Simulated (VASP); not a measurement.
# Y2MgC2 (P-3m1) in VASP: single point with PBE

Aim: the single point of Y2MgC2 with PBE.

Program: VASP 6.6.1. These are calculated values, not measurements. Logs are shortened: lines on timing, memory, paths and dates and some standing lists are left out, and cuts for length are marked.

### 1 The cell of the first run

Symmetry: P-3m1, No. 164, trigonal system. The conventional cell has a = 3.242 Å, b = 3.242 Å, c = 8.477 Å, α = 90.00°, β = 90.00°, γ = 120.00°. Within 2.9 Å of Y (site symmetry 3m) lie 3 Mg at 2.22 Å and 3 C at 2.48 Å. Mg (site symmetry -3m) has 6 Y at 2.22 Å within 2.9 Å. C (site symmetry 3m) has 3 Y at 2.48 Å and 9 C at 3.24 to 3.39 Å and 3 Mg at 3.39 Å within 3.4 Å.

The cell was generated, and may not be a known phase.

### 2 Single point, PBE

INCAR reads:

```
ALGO = Normal ; EDIFF = 1E-6
ENCUT = 600 ; GGA = PE
GGA_COMPAT = False ; ISIF = 2
ISMEAR = 0 ; LASPH = True
LCHARG = False ; LREAL = False
LWAVE = False ; NBANDS = 24
NELM = 120 ; PREC = Accurate
SIGMA = 0.1
```

KPOINTS reads:

```
k-points
0
Gamma
  6 6 2
```

POSCAR reads:

```
Y2MgC2
1.0
    3.2421031100      0.0000000000      0.0000000000
   -1.6210515600      2.8077436600      0.0000000000
    0.0000000000      0.0000000000      8.4766730300
Y Mg C
2 1 2
Direct
    0.3333333300      0.6666666700      0.1410000000
    0.6666666700      0.3333333300      0.8590000000
    0.0000000000      0.0000000000      0.0000000000
    0.3333333300      0.6666666700      0.6670000000
    0.6666666700      0.3333333300      0.3330000000
```

Potentials or basis: VASP PAW PBE potentials, release 64 (Y_sv, Mg, C).

On the command line:

```sh
$ cat potpaw_PBE.64/Y_sv/POTCAR potpaw_PBE.64/Mg/POTCAR potpaw_PBE.64/C/POTCAR > POTCAR
$ mpirun -np 1 vasp_std > vasp.out
```

OUTCAR:

```text
EDIFF = 1E-6
   ENCUT = 600
   GGA = PE
   ISIF = 2
   ISMEAR = 0
   LASPH = True
   LREAL = False
   NELM = 120
   PREC = Accurate

 ion  position               nearest neighbor table
   1  0.333  0.667  0.141-   3 2.22   3 2.22   3 2.22   5 2.48   5 2.48   5 2.48   2 3.04   2 3.04
                             2 3.04   3 3.93   3 3.93   3 3.93
   2  0.667  0.333  0.859-   3 2.22   3 2.22   3 2.22   4 2.48   4 2.48   4 2.48   1 3.04   1 3.04
                             1 3.04   3 3.93   3 3.93   3 3.93
   3  0.000  0.000  0.000-   1 2.22   2 2.22   2 2.22   1 2.22   2 2.22   1 2.22   1 3.93   2 3.93
                             1 3.93   2 3.93   1 3.93   2 3.93
   4  0.333  0.667  0.667-   2 2.48   2 2.48   2 2.48
   5  0.667  0.333  0.333-   1 2.48   1 2.48   1 2.48

  LATTYP: Found a hexagonal cell.
 ALAT       =     3.2421031100
 C/A-ratio  =     2.6145599762

  Lattice vectors:

 A1 = (   3.2421031100,   0.0000000000,   0.0000000000)
 A2 = (  -1.6210515600,   2.8077436600,   0.0000000000)
 A3 = (   0.0000000000,   0.0000000000,   8.4766730300)

Analysis of symmetry for initial positions (statically):
=====================================================================
 Subroutine PRICEL returns:
 Original cell was already a primitive cell.

 Routine SETGRP: Setting up the symmetry group for a
 hexagonal supercell.

 Subroutine GETGRP returns: Found 12 space group operations
 (whereof 12 operations were pure point group operations)
 out of a pool of 24 trial point group operations.

The static configuration has the point symmetry D_3d.

Analysis of symmetry for dynamics (positions and initial velocities):
=====================================================================
 Subroutine PRICEL returns:
 Original cell was already a primitive cell.

 Routine SETGRP: Setting up the symmetry group for a
 hexagonal supercell.

 Subroutine GETGRP returns: Found 12 space group operations
 (whereof 12 operations were pure point group operations)
 out of a pool of 24 trial point group operations.

The dynamic configuration has the point symmetry D_3d.

 Subroutine INISYM returns: Found 12 space group operations
 (whereof 12 operations are pure point group operations),
 and found     1 'primitive' translations

----------------------------------------------------------------------------------------

                                     Primitive cell

  volume of cell :      77.1631

  direct lattice vectors                    reciprocal lattice vectors
     3.242103110  0.000000000  0.000000000     0.308441763  0.178078935  0.000000000
    -1.621051560  2.807743660  0.000000000     0.000000000  0.356157869  0.000000000
     0.000000000  0.000000000  8.476673030     0.000000000  0.000000000  0.117970812

  length of vectors
     3.242103110  3.242103117  8.476673030     0.356157870  0.356157869  0.117970812

  position of ions in fractional coordinates (direct lattice)
     0.333333330  0.666666670  0.141000000
     0.666666670  0.333333330  0.859000000
     0.000000000  0.000000000  0.000000000
     0.333333330  0.666666670  0.667000000
     0.666666670  0.333333330  0.333000000

  ion indices of the primitive-cell ions
   primitive index   ion index
                 1           1
                 2           2
                 3           3
                 4           4
                 5           5

----------------------------------------------------------------------------------------

 KPOINTS: k-points

Automatic generation of k-mesh.
 Grid dimensions read from file:
 generate k-points for:    6    6    2

 Generating k-lattice:

  Cartesian coordinates                     Fractional coordinates (reciprocal lattice)
     0.051406961  0.029679823  0.000000000     0.166666667  0.000000000  0.000000000
     0.000000000  0.059359645  0.000000000     0.000000000  0.166666667  0.000000000
     0.000000000  0.000000000  0.058985406     0.000000000  0.000000000  0.500000000

  Length of vectors
     0.059359645  0.059359645  0.058985406

  Shift w.r.t. Gamma in fractional coordinates (k-lattice)
     0.000000000  0.000000000  0.000000000

 Subroutine IBZKPT returns following result:
 ===========================================

 Found     14 irreducible k-points:

 Following reciprocal coordinates:
            Coordinates               Weight
  0.000000  0.000000  0.000000      1.000000
  0.166667  0.000000  0.000000      6.000000
  0.333333  0.000000  0.000000      6.000000
  0.500000  0.000000  0.000000      3.000000
  0.166667  0.166667  0.000000      6.000000
  0.333333  0.166667  0.000000     12.000000
  0.333333  0.333333  0.000000      2.000000
  0.000000  0.000000  0.500000      1.000000
  0.166667  0.000000  0.500000      6.000000
  0.333333  0.000000  0.500000      6.000000
  0.500000  0.000000  0.500000      3.000000
  0.166667  0.166667  0.500000      6.000000
  0.333333  0.166667  0.500000     12.000000
  0.333333  0.333333  0.500000      2.000000
   k-points           NKPTS =     14   k-points in BZ     NKDIM =     14   number of bands    NBANDS=     24
   number of dos      NEDOS =    301   number of ions     NIONS =      5
   total plane-waves  NPLWV =  54880
   dimension x,y,z NGX =    28 NGY =   28 NGZ =   70
   dimension x,y,z NGXF=    56 NGYF=   56 NGZF=  140
   ions per type =               2   1   2
   NGX,Y,Z   is equivalent  to a cutoff of  14.36, 14.36, 13.73 a.u.
   NGXF,Y,Z  is equivalent  to a cutoff of  28.72, 28.72, 27.46 a.u.
 SYSTEM =  unknown system
   PREC   = accura    normal or accurate (medium, high low for compatibility)
   ISTART =      0    job   : 0-new  1-cont  2-samecut
   ICHARG =      2    charge: 1-file 2-atom 10-const
   ISPIN  =      1    spin polarized calculation?
   LNONCOLLINEAR =      F non collinear calculations
   LSORBIT =      F    spin-orbit coupling
   LASPH  =      T    aspherical Exc in radial PAW
   ENCUT  =  600.0 eV  44.10 Ry    6.64 a.u.   6.48  6.48 16.93*2*pi/ulx,y,z
   NELM   =    120;   NELMIN=  2; NELMDL= -5     # of ELM steps
   EDIFF  = 0.1E-05   stopping-criterion for ELM
   LREAL  =      F    real-space projection
   EDIFFG = 0.1E-04   stopping-criterion for IOM
   NSW    =      0    number of steps for IOM
   IBRION =     -1    ionic relax: 0-MD 1-quasi-New 2-CG
   NFREE  =      0    steps in history (QN), initial steepest desc. (CG)
   ISIF   =      2    stress and relaxation
   ISYM   =      2    0-nonsym 1-usesym 2-fastsym
   POTIM  = 0.5000    time-step for ionic-motion
   TEBEG  =    0.0;   TEEND  =   0.0 temperature during run
   PSTRESS=    0.0 pullay stress
   NELECT =      32.0000    total number of electrons
   NUPDOWN=      -1.0000    fix difference up-down
   EMIN   =  10.00;   EMAX   =-10.00  energy-range for DOS
   EFERMI =   0.00;   METHOD = LEGACY
   ISMEAR =     0;   SIGMA  =   0.10  broadening in eV -4-tet -1-fermi 0-gaus
   EFERMI_NEDOS =   21; number of points for ismear=-14 and -15
   IALGO  =     38    algorithm
   IMIX   =      4    mixing-type and parameters
     AMIX     =   0.40;   BMIX     =  1.00
     AMIX_MAG =   1.60;   BMIX_MAG =  1.00
  volume/ion in A,a.u.               =      15.43       104.14
  Fermi-wavevector in a.u.,A,eV,Ry     =   1.220829  2.307033 20.278450  1.490424
  Thomas-Fermi vector in A             =   2.356033
   LORBIT       =      0    0 simple, 1 ext, 2 COOP (PROOUT), +10 PAW based schemes
   GGA     = PE    functional components
   LHFCALC =     F    Hartree Fock is set to
   AEXX    =    0.0000 exact exchange contribution
   IVDW    =     0    specifies the selected vdW correction
   LEPSILON=     F    determine dielectric tensor
   LRPA    =     F    only Hartree local field effects (RPA)
 non-spin polarized calculation
 Gauss-broadening in eV      SIGMA  =   0.10
  energy-cutoff  :      600.00
  volume of cell :       77.16
 maximum number of plane-waves:      2626
 NGX is ok and might be reduce to    28

 number of electron      32.0000000 magnetization

 Free energy of the ion-electron system (eV)
  ---------------------------------------------------
  ext. energy  EPLUGINS =         0.00000000
  ---------------------------------------------------
  free energy    TOTEN  =       -10.42603826 eV

  energy without entropy =      -10.39099109  energy(sigma->0) =      -10.40851467

 E-fermi :   3.5543     XC(G=0): -10.5019

 val. band max:        3.5431280002   @ k =   0.3333   0.1667   0.0000
 cond. band min:       3.5621442700   @ k =   0.1667   0.1667   0.0000
 fundamental gap:      0.0190162698
 Fermi energy:         3.5542777654

 k-point     1 :       0.0000    0.0000    0.0000
  band No.  band energies     occupation
      1     -37.9727      2.00000
      2     -37.6572      2.00000
      3     -18.8749      2.00000
      4     -17.7575      2.00000
      5     -17.7575      2.00000
      6     -17.5192      2.00000
[... 16 lines left out ...]
     23       6.5238      0.00000
     24       8.5301      0.00000

 k-point     2 :       0.1667    0.0000    0.0000
  band No.  band energies     occupation
      1     -37.9085      2.00000
      2     -37.6367      2.00000
      3     -18.7832      2.00000
      4     -18.1824      2.00000
      5     -17.8355      2.00000
      6     -17.7796      2.00000
[... 16 lines left out ...]
     23       6.8959      0.00000
     24       8.7147      0.00000

 k-point     3 :       0.3333    0.0000    0.0000
  band No.  band energies     occupation
      1     -37.7677      2.00000
      2     -37.6050      2.00000
      3     -18.8998      2.00000
      4     -18.7320      2.00000
      5     -18.0764      2.00000
      6     -17.9856      2.00000
[... 16 lines left out ...]
     23       8.6287      0.00000
     24       9.3826      0.00000
[... 244 lines left out ...]
 k-point    13 :       0.3333    0.1667    0.5000
  band No.  band energies     occupation
      1     -37.6852      2.00000
      2     -37.6001      2.00000
      3     -19.0143      2.00000
      4     -18.8153      2.00000
      5     -18.3049      2.00000
      6     -17.9640      2.00000
[... 16 lines left out ...]
     23       9.4035      0.00000
     24      10.3158      0.00000

 k-point    14 :       0.3333    0.3333    0.5000
  band No.  band energies     occupation
      1     -37.6206      2.00000
      2     -37.6206      2.00000
      3     -18.7894      2.00000
      4     -18.7438      2.00000
      5     -18.7438      2.00000
      6     -18.1890      2.00000
[... 16 lines left out ...]
     23       8.7367      0.00000
     24       9.9503      0.00000

------------------------ aborting loop because EDIFF is reached ----------------------------------------

  FORCE on cell =-STRESS in cart. coord.  units (eV):
  Direction    XX          YY          ZZ          XY          YZ          ZX
  --------------------------------------------------------------------------------------
  -------------------------------------------------------------------------------------
  Total       29.7630546     29.7630547     22.2798947     -0.0000001      0.0000000      0.0000000
  in kB      617.9856261    617.9856283    462.6089237     -0.0000011      0.0000000      0.0000000
  external PRESSURE =     566.1933927 kB  Pullay stress =       0.0000000 kB

 VOLUME and BASIS-vectors are now :
 -----------------------------------------------------------------------------
  energy-cutoff  :      600.00
  volume of cell :       77.16
      direct lattice vectors                 reciprocal lattice vectors
     3.242103110  0.000000000  0.000000000     0.308441763  0.178078935  0.000000000
    -1.621051560  2.807743660  0.000000000     0.000000000  0.356157869  0.000000000
     0.000000000  0.000000000  8.476673030     0.000000000  0.000000000  0.117970812

 POSITION                                       TOTAL-FORCE (eV/Angst)
 -----------------------------------------------------------------------------------
     -0.00000      1.87183      1.19521        -0.000000      0.000000     13.523794
      1.62105      0.93591      7.28146         0.000000      0.000000    -13.523794
      0.00000      0.00000      0.00000         0.000000      0.000000      0.000000
     -0.00000      1.87183      5.65394         0.000000     -0.000000      1.404577
      1.62105      0.93591      2.82273        -0.000000      0.000000     -1.404577
 -----------------------------------------------------------------------------------
    total drift:                                0.000000      0.000000      0.000000

  FREE ENERGIE OF THE ION-ELECTRON SYSTEM (eV)
  ---------------------------------------------------
  free  energy   TOTEN  =       -10.4260382555 eV

  energy  without entropy=      -10.3909910859  energy(sigma->0) =      -10.40851467
```

Wall time 42 s (1 thread of Intel Xeon 8481C, shared host); peak memory 0.25 GiB.

Results:

```yaml
Free_energy: -10.4260 eV
Pressure: 56.6 GPa
Largest_force: 13.524 eV/Å
Band_gap_on_the_k_mesh: zero (bands 16 and 17 overlap by 1.00 eV)
```

Forces in eV/Å, atoms in the order of the input:
```
Y     0.000   0.000  13.524
Y     0.000   0.000 -13.524
Mg    0.000   0.000   0.000
C     0.000   0.000   1.405
C     0.000   0.000  -1.405
```

Caveat: the k points lie up to 0.37 Å⁻¹ apart, too coarse for converged energies and pressures of a metal; forces of over 1 eV/Å act on the atoms, so gaps and moduli don't describe the material at rest.
